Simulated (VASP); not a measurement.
Write the native input for VASP 6.6.1 that does the following.

| Quantity | Value |
| --- | --- |
| Task | single point |
| Functional | PBE |
| Dispersion | D3(BJ) |
| Potentials or basis | VASP PAW PBE potentials, release 64 (O, H, F) |
| Cutoff | 520 eV |
| k mesh | 1 × 1 × 1 |
| Occupations | fermi-dirac, width 0.05 eV |
| Spin | no spin polarisation |
| Dipole correction | no |
| Further INCAR settings | ALGO = Normal; EDIFF = 1e-06; NBANDS = 44 |

The structure of H13O6F lies in POSCAR:

```
H13O6F
1.0
    6.1785440000      0.0000000000      0.0000000000
    0.0000000000      6.1785440000      0.0000000000
    0.0000000000      0.0000000000      6.1785440000
O H F
6 13 1
Direct
    0.3508755461      0.1740863220      0.6314918207
    0.8198371655      0.5789228012      0.4584737116
    0.5780973640      0.2168795755      0.2916706590
    0.2867989610      0.3639854309      0.0690939483
    0.9365960654      0.3159967785      0.8402950598
    0.3821450491      0.6178963846      0.6998088870
    0.2466600545      0.2938070846      0.6527104120
    0.4399742075      0.1905950658      0.4878981197
    0.9696621081      0.6009668297      0.4151787217
    0.7687733550      0.4744483490      0.3526235307
    0.4471927367      0.2389721591      0.1672724189
    0.6158085141      0.0772188399      0.2380981668
    0.1292861231      0.3402257878      0.0376625949
    0.3610721231      0.4045613335     -0.0613251277
    0.8839946758      0.4301175164      0.7304148032
    0.8255666707      0.2103570032      0.8196753151
    0.4398285421      0.7532357138      0.7859456856
    0.4986935433      0.6000280972      0.6088489456
    0.4508829265      0.0894223623      0.7707155602
    0.5490128419     -0.0289388568      0.8814698091
```

One way to write it, as run:

INCAR

```
SYSTEM = H13O6F
PREC     = Accurate       ! precision mode
ENCUT    = 520            ! plane-wave cutoff, eV
EDIFF    = 1E-6           ! SCF threshold, eV
ISMEAR   = -1             ! smearing method
SIGMA    = 0.05           ! smearing width, eV
LREAL    = .False.        ! projectors in reciprocal space
LASPH    = .True.         ! aspherical terms in the spheres
NELM     = 120            ! most SCF steps
ALGO     = Normal         ! electronic algorithm
ISIF     = 2              ! what is computed and relaxed
LWAVE    = .False.        ! write WAVECAR
LCHARG   = .False.        ! write CHGCAR
GGA      = PE             ! functional
IVDW     = 12             ! dispersion correction
NBANDS   = 44             ! bands
GGA_COMPAT= .False.
```

KPOINTS

```
Automatic mesh
0
Gamma
  1 1 1
  0 0 0
```

Potentials or basis: VASP PAW PBE potentials, release 64 (O, H, F).

Launch:

```sh
$ cat potpaw_PBE.64/O/POTCAR potpaw_PBE.64/H/POTCAR potpaw_PBE.64/F/POTCAR > POTCAR
$ mpirun -np 1 vasp_gam > vasp.out
```

It gave:

```json
{
 "Pressure": "0.4 GPa",
 "Largest force": "3.889 eV/Å",
 "Dispersion energy per atom": "-0.029 eV"
}
```

Caveat: the k points lie up to 1.02 Å⁻¹ apart, too coarse for converged energies, forces and pressures; the atoms stand as in a frame of molecular dynamics.

It took 26 s on 1 thread of Intel Xeon 8481C (shared host), peak memory 0.31 GiB.
